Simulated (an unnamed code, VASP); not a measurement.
Two plane-wave programs on Fe

```
Fe
1.0
     4.55029    0.00000    0.00000
     0.00000    4.55029    0.00000
     0.00000    0.00000    4.55029
Fe
8
Direct
  0.00000 0.00000 0.00000
  0.50000 0.50000 0.50000
  0.25000 0.00000 0.50000
  0.75000 0.00000 0.50000
  0.50000 0.25000 0.00000
  0.50000 0.75000 0.00000
  0.00000 0.50000 0.25000
  0.00000 0.50000 0.75000
```

Alike in both runs: task relaxation of cell and atoms; functional BLYP; k mesh 6 × 6 × 6; occupations fermi-dirac, width 0.1 eV; no spin polarisation.

|  | VASP | unnamed code |
| --- | --- | --- |
| version | VASP 6.6.1 | unnamed code |
| potentials or method | VASP PAW PBE potentials, release 64 (Fe) | plane waves (420 eV) with PAW, scalar-relativistic |
| plane-wave cutoff (eV) | 600 | 420 |
| valence electrons in the cell | 64 | 128 |

|  | VASP | unnamed code | unnamed code less VASP |
| --- | --- | --- | --- |
| relaxed volume (Å³/atom) | 10.92 | 10.92 | +0.005 |
| relaxed length of the cell vector where the two differ most in proportion (Å) | 4.437 | 4.438 | +0.0007 |

VASP's potentials were made for PBE, not for BLYP. VASP's potentials hold 64 valence electrons a cell and the unnamed code's 128, so a difference there can come from the potentials and not from the codes.

Run times:

|  | VASP | unnamed code |
| --- | --- | --- |
| wall time | not given | 16 s |
| run on | 1 core | 4 threads |
| processor | Intel Xeon Platinum 8488C (Sapphire Rapids) | Arm Neoverse V1 |
| launch command | `mpirun -np 1 vasp_std > vasp.out` | `dft run input.yaml --threads 4 --pin off --max-ram 8192MiB --backend cpu --events-out ev --progress --plain --runs-dir out` |

Each time is that of a single run on a shared host, so it is rough. The unnamed code's time covers its whole relaxation, of 7 steps. The unnamed code was a development build. These times show the scale of the cost.
